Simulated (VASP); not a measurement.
# Pd (Fm-3m) in VASP: a series of runs

The runs below take Pd through single point, with PBE.

All numbers are computed with VASP 6.6.1; they aren't measurements. Logs are shortened: lines on timing, memory, paths and dates and some standing lists are left out, and cuts for length are marked.

### 1 The cell of the first run

The structure is cubic, space group Fm-3m (No. 225). Conventional cell: a = 3.942 Å, b = 3.942 Å, c = 3.942 Å, α = 90.00°, β = 90.00°, γ = 90.00°. Pd (site symmetry m-3m) has 12 Pd at 2.79 Å within 3.7 Å.

### 2 Single point, PBE

INCAR

```
ALGO = Normal
EDIFF = 1E-6
ENCUT = 500
GGA = PE
GGA_COMPAT = False
ISIF = 2
ISMEAR = 0
LASPH = True
LCHARG = False
LREAL = False
LWAVE = False
NBANDS = 11
NELM = 120
PREC = Accurate
SIGMA = 0.1
```

KPOINTS

```
k-points
0
Gamma
  18 18 18
```

POSCAR

```
Pd
1.0
    0.0000000000      1.9708742832      1.9708742832
    1.9708742832      0.0000000000      1.9708742832
    1.9708742832      1.9708742832      0.0000000000
Pd
1
Direct
    0.0000000000      0.0000000000      0.0000000000
```

Potentials or basis: VASP PAW PBE potentials, release 64 (Pd).

Started as:

```sh
cat potpaw_PBE.64/Pd/POTCAR > POTCAR
mpirun -np 1 vasp_std > vasp.out
```

OUTCAR:

```text
EDIFF = 1E-6
   ENCUT = 500
   GGA = PE
   ISIF = 2
   ISMEAR = 0
   LASPH = True
   LREAL = False
   NELM = 120
   PREC = Accurate

 ion  position               nearest neighbor table
   1  0.000  0.000  0.000-

  LATTYP: Found a face centered cubic cell.
 ALAT       =     3.9417485664

  Lattice vectors:

 A1 = (   0.0000000000,   1.9708742832,   1.9708742832)
 A2 = (   1.9708742832,   0.0000000000,   1.9708742832)
 A3 = (   1.9708742832,   1.9708742832,   0.0000000000)

Analysis of symmetry for initial positions (statically):
=====================================================================
 Subroutine PRICEL returns:
 Original cell was already a primitive cell.

 Routine SETGRP: Setting up the symmetry group for a
 face centered cubic supercell.

 Subroutine GETGRP returns: Found 48 space group operations
 (whereof 48 operations were pure point group operations)
 out of a pool of 48 trial point group operations.

The static configuration has the point symmetry O_h .

Analysis of symmetry for dynamics (positions and initial velocities):
=====================================================================
 Subroutine PRICEL returns:
 Original cell was already a primitive cell.

 Routine SETGRP: Setting up the symmetry group for a
 face centered cubic supercell.

 Subroutine GETGRP returns: Found 48 space group operations
 (whereof 48 operations were pure point group operations)
 out of a pool of 48 trial point group operations.

The dynamic configuration has the point symmetry O_h .

 Subroutine INISYM returns: Found 48 space group operations
 (whereof 48 operations are pure point group operations),
 and found     1 'primitive' translations

----------------------------------------------------------------------------------------

                                     Primitive cell

  volume of cell :      15.3111

  direct lattice vectors                    reciprocal lattice vectors
     0.000000000  1.970874283  1.970874283    -0.253694517  0.253694517  0.253694517
     1.970874283  0.000000000  1.970874283     0.253694517 -0.253694517  0.253694517
     1.970874283  1.970874283  0.000000000     0.253694517  0.253694517 -0.253694517

  length of vectors
     2.787237141  2.787237141  2.787237141     0.439411794  0.439411794  0.439411794

  position of ions in fractional coordinates (direct lattice)
     0.000000000  0.000000000  0.000000000

  ion indices of the primitive-cell ions
   primitive index   ion index
                 1           1

----------------------------------------------------------------------------------------

 KPOINTS: k-points

Automatic generation of k-mesh.
 Grid dimensions read from file:
 generate k-points for:   18   18   18

 Generating k-lattice:

  Cartesian coordinates                     Fractional coordinates (reciprocal lattice)
    -0.014094140  0.014094140  0.014094140     0.055555556  0.000000000  0.000000000
     0.014094140 -0.014094140  0.014094140     0.000000000  0.055555556  0.000000000
     0.014094140  0.014094140 -0.014094140     0.000000000  0.000000000  0.055555556

  Length of vectors
     0.024411766  0.024411766  0.024411766

  Shift w.r.t. Gamma in fractional coordinates (k-lattice)
     0.000000000  0.000000000  0.000000000

 Subroutine IBZKPT returns following result:
 ===========================================

 Found    195 irreducible k-points:

 Following reciprocal coordinates:
            Coordinates               Weight
  0.000000  0.000000  0.000000      1.000000
  0.055556  0.000000  0.000000      8.000000
  0.111111  0.000000  0.000000      8.000000
  0.166667  0.000000  0.000000      8.000000
  0.222222  0.000000  0.000000      8.000000
  0.277778  0.000000  0.000000      8.000000
[... 16 lines left out ...]
 -0.277778  0.055556  0.000000     24.000000
 -0.222222  0.055556  0.000000     24.000000
 [... further k-points ...]
   k-points           NKPTS =    195   k-points in BZ     NKDIM =    195   number of bands    NBANDS=     11
   number of dos      NEDOS =    301   number of ions     NIONS =      1
   total plane-waves  NPLWV =   8000
   dimension x,y,z NGX =    20 NGY =   20 NGZ =   20
   dimension x,y,z NGXF=    40 NGYF=   40 NGZF=   40
   ions per type =               1
   NGX,Y,Z   is equivalent  to a cutoff of  11.93, 11.93, 11.93 a.u.
   NGXF,Y,Z  is equivalent  to a cutoff of  23.86, 23.86, 23.86 a.u.
 SYSTEM =  unknown system
   PREC   = accura    normal or accurate (medium, high low for compatibility)
   ISTART =      0    job   : 0-new  1-cont  2-samecut
   ICHARG =      2    charge: 1-file 2-atom 10-const
   ISPIN  =      1    spin polarized calculation?
   LNONCOLLINEAR =      F non collinear calculations
   LSORBIT =      F    spin-orbit coupling
   LASPH  =      T    aspherical Exc in radial PAW
   ENCUT  =  500.0 eV  36.75 Ry    6.06 a.u.   5.08  5.08  5.08*2*pi/ulx,y,z
   NELM   =    120;   NELMIN=  2; NELMDL= -5     # of ELM steps
   EDIFF  = 0.1E-05   stopping-criterion for ELM
   LREAL  =      F    real-space projection
   EDIFFG = 0.1E-04   stopping-criterion for IOM
   NSW    =      0    number of steps for IOM
   IBRION =     -1    ionic relax: 0-MD 1-quasi-New 2-CG
   NFREE  =      0    steps in history (QN), initial steepest desc. (CG)
   ISIF   =      2    stress and relaxation
   ISYM   =      2    0-nonsym 1-usesym 2-fastsym
   POTIM  = 0.5000    time-step for ionic-motion
   TEBEG  =    0.0;   TEEND  =   0.0 temperature during run
   PSTRESS=    0.0 pullay stress
   NELECT =      10.0000    total number of electrons
   NUPDOWN=      -1.0000    fix difference up-down
   EMIN   =  10.00;   EMAX   =-10.00  energy-range for DOS
   EFERMI =   0.00;   METHOD = LEGACY
   ISMEAR =     0;   SIGMA  =   0.10  broadening in eV -4-tet -1-fermi 0-gaus
   EFERMI_NEDOS =   21; number of points for ismear=-14 and -15
   IALGO  =     38    algorithm
   IMIX   =      4    mixing-type and parameters
     AMIX     =   0.40;   BMIX     =  1.00
     AMIX_MAG =   1.60;   BMIX_MAG =  1.00
  volume/ion in A,a.u.               =      15.31       103.32
  Fermi-wavevector in a.u.,A,eV,Ry     =   1.420384  2.684137 27.449645  2.017492
  Thomas-Fermi vector in A             =   2.541305
   LORBIT       =      0    0 simple, 1 ext, 2 COOP (PROOUT), +10 PAW based schemes
   GGA     = PE    functional components
   LHFCALC =     F    Hartree Fock is set to
   AEXX    =    0.0000 exact exchange contribution
   IVDW    =     0    specifies the selected vdW correction
   LEPSILON=     F    determine dielectric tensor
   LRPA    =     F    only Hartree local field effects (RPA)
 non-spin polarized calculation
 Gauss-broadening in eV      SIGMA  =   0.10
  energy-cutoff  :      500.00
  volume of cell :       15.31
 maximum number of plane-waves:       397
   NGX = 11   NGY = 11   NGZ = 11

 number of electron      10.0000000 magnetization

 number of electron       9.9999995 magnetization

 Free energy of the ion-electron system (eV)
  ---------------------------------------------------
  ext. energy  EPLUGINS =         0.00000000
  ---------------------------------------------------
  free energy    TOTEN  =        -5.22591987 eV

  energy without entropy =       -5.21369483  energy(sigma->0) =       -5.21980735

 E-fermi :   9.1596     XC(G=0): -12.9531

 val. band max:        9.1582130997   @ k =  -0.4444   0.3889   0.1111
 cond. band min:       9.1655857430   @ k =  -0.3889   0.3889   0.0556
 fundamental gap:      0.0073726433
 Fermi energy:         9.1595769177

 k-point     1 :       0.0000    0.0000    0.0000
  band No.  band energies     occupation
      1       2.3113      2.00000
      2       6.4905      2.00000
      3       6.4905      2.00000
      4       6.4905      2.00000
      5       8.0055      2.00000
      6       8.0055      2.00000
      7      26.3331      0.00000
      8      30.8985      0.00000
      9      30.8985      0.00000
     10      30.8985      0.00000
     11      35.4851      0.00000

 k-point     2 :       0.0556    0.0000    0.0000
  band No.  band energies     occupation
      1       2.4201      2.00000
      2       6.4530      2.00000
      3       6.5276      2.00000
      4       6.5276      2.00000
      5       7.9879      2.00000
      6       7.9879      2.00000
      7      26.4406      0.00000
      8      30.1375      0.00000
      9      31.0159      0.00000
     10      31.0159      0.00000
     11      35.5945      0.00000

 k-point     3 :       0.1111    0.0000    0.0000
  band No.  band energies     occupation
      1       2.7350      2.00000
      2       6.3595      2.00000
      3       6.6245      2.00000
      4       6.6245      2.00000
      5       7.9513      2.00000
      6       7.9513      2.00000
      7      26.6578      0.00000
      8      28.6154      0.00000
      9      31.3466      0.00000
     10      31.3466      0.00000
     11      36.0628      0.00000

 k-point     4 :       0.1667    0.0000    0.0000
  band No.  band energies     occupation
      1       3.2121      2.00000
      2       6.2723      2.00000
      3       6.7331      2.00000
      4       6.7331      2.00000
      5       7.9470      2.00000
      6       7.9470      2.00000
      7      26.1626      0.00000
      8      27.5684      0.00000
      9      31.8163      0.00000
     10      31.8163      0.00000
     11      35.0061      0.00000
[... 239 lines left out ...]
 k-point    22 :      -0.3333    0.0556    0.0000
  band No.  band energies     occupation
      1       4.3220      2.00000
      2       6.5730      2.00000
      3       6.6508      2.00000
      4       7.5902      2.00000
      5       8.5019      2.00000
      6       9.2031      0.53863
      7      19.7062      0.00000
      8      26.4000      0.00000
      9      29.8521      0.00000
     10      31.8993      0.00000
     11      34.8712      0.00000

 k-point    23 :      -0.2778    0.0556    0.0000
  band No.  band energies     occupation
      1       4.2709      2.00000
      2       6.6318      2.00000
      3       6.7561      2.00000
      4       6.8516      2.00000
      5       8.1682      2.00000
      6       8.7398      2.00000
      7      21.7336      0.00000
      8      26.8776      0.00000
      9      30.4532      0.00000
     10      33.2889      0.00000
     11      33.9590      0.00000

 k-point    24 :      -0.2222    0.0556    0.0000
  band No.  band energies     occupation
      1       3.9830      2.00000
      2       6.2854      2.00000
      3       6.7990      2.00000
      4       6.8302      2.00000
      5       7.8973      2.00000
      6       8.3913      2.00000
      7      23.7831      0.00000
      8      27.2713      0.00000
      9      30.9263      0.00000
     10      33.3936      0.00000
     11      33.7035      0.00000

 [... further k-points ...]

------------------------ aborting loop because EDIFF is reached ----------------------------------------

  FORCE on cell =-STRESS in cart. coord.  units (eV):
  Direction    XX          YY          ZZ          XY          YZ          ZX
  --------------------------------------------------------------------------------------
  -------------------------------------------------------------------------------------
  Total       -0.0177583     -0.0177583     -0.0177583      0.0000000      0.0000000     -0.0000000
  in kB       -1.8582514     -1.8582514     -1.8582514      0.0000000      0.0000000     -0.0000000
  external PRESSURE =      -1.8582514 kB  Pullay stress =       0.0000000 kB

 VOLUME and BASIS-vectors are now :
 -----------------------------------------------------------------------------
  energy-cutoff  :      500.00
  volume of cell :       15.31
      direct lattice vectors                 reciprocal lattice vectors
     0.000000000  1.970874283  1.970874283    -0.253694517  0.253694517  0.253694517
     1.970874283  0.000000000  1.970874283     0.253694517 -0.253694517  0.253694517
     1.970874283  1.970874283  0.000000000     0.253694517  0.253694517 -0.253694517

 POSITION                                       TOTAL-FORCE (eV/Angst)
 -----------------------------------------------------------------------------------
      0.00000      0.00000      0.00000        -0.000000     -0.000000      0.000000
 -----------------------------------------------------------------------------------
    total drift:                                0.000000      0.000000      0.000000

  FREE ENERGIE OF THE ION-ELECTRON SYSTEM (eV)
  ---------------------------------------------------
  free  energy   TOTEN  =        -5.2259198726 eV

  energy  without entropy=       -5.2136948329  energy(sigma->0) =       -5.21980735
```

It took 22 s on 1 thread of Intel Xeon 8481C, shared host; peak memory 0.15 GiB.

Results:

* Free energy: -5.2259 eV
* Pressure: -0.2 GPa
* Band gap on the k mesh: zero (bands 5 and 6 overlap by 1.49 eV)

### 3 Single point, PBE

This run uses another cell than the first one, of 15.38 Å³/atom.

INCAR: that of step 2 with these lines changed.

```diff
@@ -8,4 +8,6 @@
 LASPH = True
-LCHARG = False
+LCHARG = True
+LELF = True
 LREAL = False
+LVHAR = True
 LWAVE = False
```

KPOINTS

```
k-points
0
Gamma
  8 8 8
```

POSCAR

```
Pd
1.0
    0.0000000000      1.9738713468      1.9738713468
    1.9738713468      0.0000000000      1.9738713468
    1.9738713468      1.9738713468      0.0000000000
Pd
1
Direct
    0.0000000000      0.0000000000      0.0000000000
```

Potentials or basis: VASP PAW PBE potentials, release 64 (Pd).

Started as:

```sh
cat potpaw_PBE.64/Pd/POTCAR > POTCAR
mpirun -np 1 vasp_std > vasp.out
```

Run time: 5 s. Hardware: 1 thread of Intel Xeon (Emerald Rapids), shared host; peak memory 0.12 GiB.

The run converged. Its results:

- Free energy: -5.2041 eV
- Pressure: -0.1 GPa
- Band gap on the k mesh: zero (bands 5 and 6 overlap by 1.49 eV)

Levels at points of the mesh, in eV from the Fermi level:
```tsv
k point	band 1	band 2	band 3	band 4	band 5	band 6	band 7	band 8	band 9	band 10
(0.00, 0.00, 0.00)	-6.92	-2.72	-2.72	-2.72	-1.22	-1.22	17.07	21.60	21.60	21.60
(0.50, 0.00, 0.00)	-5.05	-2.76	-2.76	-0.09	-0.09	1.01	6.92	16.41	20.60	20.60
(0.50, 0.50, 0.00)	-5.13	-4.85	-0.12	0.21	0.21	3.26	10.26	12.89	12.89	20.87
```

The gap in the log of VASP goes by the Fermi energy; the results here count the filled bands.